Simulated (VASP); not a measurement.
Runs of VASP 6.6.1 on NbSb. The structure is that of space group F-43m (No. 216), or close to it. The cells are those of the table. 

| level | cell | smearing | gap on the mesh (eV) | pressure (GPa) |
| --- | --- | --- | --- | --- |
| PBE+D3(BJ) | a = 4.451 Å, angles 60.0°, 2 atoms | tetrahedron | none | -2.7 |
| PBE | a = 3.936 Å, angles 60.0°, 2 atoms | gaussian 0.05 eV | none | (a) |
| PBE+D3(BJ) | a = 4.451 Å, angles 60.0°, 2 atoms | gaussian 0.05 eV | none | -2.7 |
| PBE | a = 4.421 Å, angles 60.0°, 2 atoms | gaussian 0.05 eV | none | 1.3 |
| PBE | a = 4.367 Å, angles 60.0°, 2 atoms | gaussian 0.05 eV | none | 4.1 |

Alike in all rows: task single point; potentials or basis VASP PAW PBE potentials, release 64 (Nb_sv, Sb); no spin polarisation; k mesh 10 × 10 × 10; cutoff (eV) 500.

Task: Estimate the missing entries.

Result: (a) 53.3.

Caveats: spin-orbit coupling is left out, which moves the levels of the heavy elements; the cell stands under pressure (at least some runs); tetrahedron occupations give inexact forces and stress in metals (at least some runs).

A k mesh can miss the band edges, and the runs leave out spin-orbit coupling on Nb, Sb.

A gap of «none» marks levels without a gap at the run's occupations.

Wall time of the runs with 2 atoms in the input: PBE+D3(BJ) single point (2 runs), 28 to 32 s each; PBE single point (3 runs), 23 to 89 s each. They ran on one MPI rank of Intel Xeon (Emerald Rapids) or Intel Xeon 8481C. Launch command: `mpirun -np 1 vasp_std > vasp.out`. This isn't a like-for-like benchmark. The hosts were shared, so the times are rough.
